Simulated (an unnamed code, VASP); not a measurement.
# C in VASP and in the unnamed code

POSCAR

```
C
1.0
    0.0000000000      1.8183469191      1.8183469191
    1.8183469191      0.0000000000      1.8183469191
    1.8183469191      1.8183469191      0.0000000000
C
2
Direct
    0.7500000000      0.7500000000      0.7500000000
    0.5000000000      0.5000000000      0.5000000000
```

INCAR.step1

```
SYSTEM = C
PREC = Accurate ; ENCUT = 520
EDIFF = 1E-5 ; ISMEAR = -1
SIGMA = 0.05 ; LREAL = .False.
LASPH = .True. ; NELM = 100
ALGO = Normal ; ISIF = 2
LWAVE = .True. ; LCHARG = .False.
GGA = PE ; NBANDS = 11
```

The input INCAR.step2:

```
SYSTEM = C
PREC = Accurate ; ENCUT = 520
EDIFF = 1E-6 ; ISMEAR = -1
SIGMA = 0.05 ; LREAL = .False.
LASPH = .True. ; NELM = 100
ALGO = Normal ; ISIF = 2
LWAVE = .False. ; LCHARG = .False.
METAGGA = R2SCAN ; LHFCALC = .True.
AEXX = 0.5 ; LMIXTAU = .True.
PRECFOCK = Normal ; ISTART = 1
NBANDS = 11
```

The input KPOINTS:

```
Automatic mesh
0
Gamma
  7 7 7
  0 0 0
```

Contents of input.yaml:

```yaml
crystal:
  lattice:
    - [0.0, 1.8183469191, 1.8183469191]
    - [1.8183469191, 0.0, 1.8183469191]
    - [1.8183469191, 1.8183469191, 0.0]
  atoms:
    - { symbol: C, position: [0.75, 0.75, 0.75] }
    - { symbol: C, position: [0.5, 0.5, 0.5] }
hamiltonian:
  xc: r2scan50
  pseudopotentials: { kind: paw }
kpoints:
  mp_grid: { grid: [7, 7, 7] }
scf:
  occupations: { method: fermi_dirac, width: 0.05 }
output:
  forces: true
  stress: true
  eigenvalues: true
  write_density: true
  write_potential: true
  elf: true
  volumetric_format: npy
```

Alike in both runs: task single point; functional r2SCAN50; k mesh 7 × 7 × 7; occupations fermi-dirac, width 0.05 eV; no spin polarisation.

|  | VASP | unnamed code |
| --- | --- | --- |
| version | VASP 6.6.1 | unnamed code |
| potentials or method | VASP PAW PBE potentials, release 64 (C) | unnamed-code PAW |
| plane-wave cutoff (eV) | 520 | 500 |
| valence electrons in the cell | 8 | 8 |

|  | VASP | unnamed code | unnamed code less VASP |
| --- | --- | --- | --- |
| gap on the k mesh at the Fermi level (eV) | 7.95 | 7.94 | -0.017 |
| least direct gap on the mesh (eV) | 9.68 | 9.67 | -0.012 |

VASP's potentials were made for PBE, not for r2SCAN50.

The k mesh is coarse, so the values compare programs but aren't converged. Noted on the unnamed code's run: odd divisions of the mesh miss points on the zone boundary, where band edges often lie, so the gap on the mesh can be too wide.

Cost of the runs:

|  | VASP | unnamed code |
| --- | --- | --- |
| wall time | not given | 9.4 s |
| run on | 1 core | 2 threads |
| processor | Intel Xeon Platinum 8124M (Skylake/Cascade Lake) | Arm Neoverse N1 |
| launch command | `mpirun -np 1 vasp_std > vasp.out` | `dft run input.yaml --threads 2 --pin off --max-ram 5632MiB --backend cpu --events-out ev --progress --plain --runs-dir out` |

Each run was timed once on a host shared with other jobs, which can slow it. A time includes anything else that the run computed. The unnamed code was a development build. These times show the scale of the cost.
